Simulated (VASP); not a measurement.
# SnBr3: single point with PBE

Crystal: SnBr3.

```xyz
4
Lattice="5.8110 0.0000 0.0000 0.0000 5.8110 0.0000 0.0000 0.0000 3.6717" Properties=species:S:1:pos:R:3 pbc="T T T"
Sn    0.0000    0.0000    0.0000
Br    0.0000    2.9055    1.8358
Br    2.9055    0.0000    1.8358
Br    2.9055    2.9055    1.8358
```

The cell was generated, and may not be a known phase.

* Program: VASP 6.6.1
* Task: single point
* Functional: PBE
* Potentials or basis: VASP PAW PBE potentials, release 64 (Sn_d, Br)
* Cutoff: 500 eV
* k mesh: 3 × 3 × 5
* Occupations: gaussian, width 0.2 eV
* Spin: no spin polarisation

```
Pressure               : -0.3 GPa
Band gap on the k mesh : zero (an odd number of electrons rules out a gap without spin polarisation)
```

Stress tensor (GPa, compression positive):
```
-0.35  0.00  0.00
 0.00 -0.35  0.00
 0.00  0.00 -0.17
```

Levels at points of the mesh, in eV from the Fermi level:
```tsv
k point	band 14	band 15	band 16	band 17	band 18	band 19	band 20	band 21
(0.00, 0.00, 0.00)	-2.09	-1.40	-0.12	1.26	1.26	2.80	2.80	4.03
```

Wall time 29 s on 1 thread of Intel Xeon 8481C, with other jobs on the host, peak memory 0.21 GiB.

Caveat: the k points lie up to 0.36 Å⁻¹ apart, too coarse for converged energies and pressures of a metal; spin-orbit coupling is left out, which moves the levels of the heavy elements; an odd number of electrons without spin polarisation forces a metal; a magnetic or distorted state may lie lower.
